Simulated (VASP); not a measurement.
Here is a VASP 6.6.1 calculation.

File INCAR:

```
PREC     = Accurate       # precision mode
ENCUT    = 660            # plane-wave cutoff, eV
EDIFF    = 1E-8           # SCF threshold, eV
ISMEAR   = 0              # smearing method
SIGMA    = 0.01           # smearing width, eV
LREAL    = False          # projectors in reciprocal space
LASPH    = True           # aspherical terms in the spheres
NELM     = 120            # most SCF steps
ALGO     = Normal         # electronic algorithm
ISIF     = 3              # what is computed and relaxed
LWAVE    = False          # write WAVECAR
LCHARG   = False          # write CHGCAR
METAGGA  = R2SCAN         # meta-GGA
LMIXTAU  = True         
IBRION   = 6              # ionic algorithm
NFREE    = 2            
POTIM    = 0.015          # step
NSW      = 1              # ionic steps
GGA_COMPAT= False
```

Contents of KPOINTS:

```
Automatic mesh
0
Gamma
  6 6 6
```

POSCAR

```
Mg2Si
1.0
    0.0000000000      3.1053585480      3.1053585480
    3.1053585480      0.0000000000      3.1053585480
    3.1053585480      3.1053585480      0.0000000000
Mg Si
2 1
Direct
    0.2500000000      0.2500000000      0.2500000000
    0.7500000000      0.7500000000      0.7500000000
    0.0000000000      0.0000000000      0.0000000000
```

Potentials or basis: VASP PAW PBE potentials, release 64 (Mg, Si).

Launch:

```sh
$ cat potpaw_PBE.64/Mg/POTCAR potpaw_PBE.64/Si/POTCAR > POTCAR
$ mpirun -np 1 vasp_std > vasp.out
```

What does it give for the elastic constants C11, C12, C44?

149, 36, 58 GPa.

What does it give for the Voigt bulk modulus?

73 GPa.

Predict the highest phonon frequency at Γ.

316 cm⁻¹.

Phonon frequencies in cm⁻¹ (negative: imaginary):
| q point | frequencies |
| --- | --- |
| (0.000, 0.000, 0.000) | 0 0 0 285 285 285 316 316 316 |

On the elastic constants: the cell is under a pressure of 3.7 GPa, the mean of the first three numbers on the first "in kB" line of OUTCAR. By convention, VASP's IBRION = 6 tables give the curvature of the energy in logarithmic strain, while the moduli and stability follow from the slopes of stress against strain. In a stressed cell the two differ by the pressure in the nine constants of the upper-left block (C11, C12, …, C33). So 3.7 GPa was added to those nine, and the others, such as C44, are unchanged. That makes C11 149 GPa in place of 145, and the Voigt bulk modulus 73 GPa in place of 70.

Caveat: the cell is under stress, which shifts elastic constants; the PAW data sets were made with another functional, which shifts forces and pressure a little.

Cost: the r2SCAN elastic-constant run behind this (3 atoms in its input) took 22 min of wall time on one MPI rank of Intel Xeon 6975P-C (Granite Rapids). The host was shared with other jobs, which can slow a run.
